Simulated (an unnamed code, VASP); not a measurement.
Given: the input of a run of the unnamed code on Yb.

The input input.yaml:

```yaml
crystal:
  lattice:
    - [-2.1370430817, 2.1370430817, 2.1370430817]
    - [2.1370430817, -2.1370430817, 2.1370430817]
    - [2.1370430817, 2.1370430817, -2.1370430817]
  atoms:
    - { symbol: Yb, position: [0.0, 0.0, 0.0], spin: 1.0 }
hamiltonian:
  xc: pbesol
  pseudopotentials: { kind: paw }
magnetization:
  spin_polarized: true
kpoints:
  mp_grid: { grid: [9, 9, 9] }
scf:
  occupations: { method: fermi_dirac, width: 0.05 }
output:
  forces: true
  stress: true
  eigenvalues: true
```

Potentials or basis: unnamed-code PAW.

Command:

```sh
$ dft run input.yaml --threads 1 --pin off --max-ram 3584MiB --backend cpu --events-out ev --progress --plain --runs-dir out
```

Task: Translate it to VASP 6.6.1. Potentials there: VASP PAW PBE potentials, release 64 (Yb).

Result: As run (the cutoff follows the program's own potentials):

INCAR

```
PREC = Accurate
ENCUT = 690
EDIFF = 1E-6
ISMEAR = -1
SIGMA = 0.05
LREAL = F
LASPH = T
NELM = 300
ALGO = All
ISIF = 2
LWAVE = F
LCHARG = F
ISPIN = 2
MAGMOM = 1
LORBIT = 11
LMAXMIX = 6
GGA = PS
NBANDS = 22
GGA_COMPAT = F
ISEARCH = 1
KPAR = 4
```

File KPOINTS:

```
regular mesh
0
Gamma
  9 9 9
```

The input POSCAR:

```
Yb
1.0
   -2.1370430817      2.1370430817      2.1370430817
    2.1370430817     -2.1370430817      2.1370430817
    2.1370430817      2.1370430817     -2.1370430817
Yb
1
Direct
    0.0000000000      0.0000000000      0.0000000000
```

Potentials or basis: VASP PAW PBE potentials, release 64 (Yb).

The run is started by

```bash
$ cat potpaw_PBE.64/Yb/POTCAR > POTCAR
$ mpirun -np 4 vasp_std > vasp.out
```

Both were run:

|  | VASP | unnamed code | unnamed code less VASP |
| --- | --- | --- | --- |
| gap on the k mesh at the Fermi level (eV) | none | none | - |
| pressure (GPa) | -3.4 | -3.3 | +0.11 |
| net moment per atom (μB) | 0.00 | 0.00 | -0.001 |

VASP's potentials were made for PBE, not for PBEsol. A gap of «none» marks a metal or a gap that the smearing closes.

Neither program's run includes spin-orbit coupling.

Cost of the runs:

- unnamed code: 5.1 s of wall time on 1 thread of an Intel Xeon at 2.3 GHz, started by `dft run input.yaml --threads 1 --pin off --max-ram 3584MiB --backend cpu --events-out ev --progress --plain --runs-dir out`.

Each run was timed once on a shared host, so it is rough. A run may also have computed things that aren't shown. The unnamed code was a development build.
